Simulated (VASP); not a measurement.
Here is a VASP 6.6.1 calculation.

Contents of INCAR:

```
PREC = Accurate
ENCUT = 520
EDIFF = 1E-7
ISMEAR = -1
SIGMA = 0.05
LREAL = False
LASPH = True
NELM = 60
ALGO = Normal
ISIF = 2
LWAVE = False
LCHARG = True
LELF = True
LVHAR = True
NBANDS = 46
```

The input KPOINTS:

```
Automatic mesh
0
Gamma
  10 10 3
```

Contents of POSCAR:

```
GaN
1.0
    3.2745251067      0.0000000000      0.0000000000
   -1.6372625534      2.8358219278      0.0000000000
    0.0000000000      0.0000000000     10.5599668638
Ga N
4 4
Direct
    0.0000000000      0.0000000000      0.7858680000
    0.6666666667      0.3333333333      0.0373490000
    0.3333333333      0.6666666667      0.5373490000
    0.0000000000      0.0000000000      0.2858680000
    0.0000000000      0.0000000000      0.0930380000
    0.6666666667      0.3333333333      0.3437450000
    0.0000000000      0.0000000000      0.5930380000
    0.3333333333      0.6666666667      0.8437450000
```

Potentials or basis: VASP PAW LDA potentials, release 64 (Ga_d, N).

Command:

```sh
$ cat potpaw_LDA.64/Ga_d/POTCAR potpaw_LDA.64/N/POTCAR > POTCAR
$ mpirun -np 1 vasp_std > vasp.out
```

Q: Estimate the pressure.

A: -17.9 GPa.

Q: What does it give for the band gap on the k mesh?

A: 0.42 eV.

Q: Predict the largest force.

A: 0.377 eV/Å.

Stress tensor (GPa, compression positive):
```
-22.07   0.00   0.00
  0.00 -22.07   0.00
  0.00   0.00  -9.66
```

Caveat: the stress differs along the axes, from -22 to -10 GPa; semilocal functionals underestimate gaps, and a narrow one can read as zero.

Run time: the LDA single point behind this (8 atoms in its input) needed 84 s of wall time on one MPI rank of AMD EPYC 9R45 (Zen 5). The host was shared with other jobs, which can slow a run.
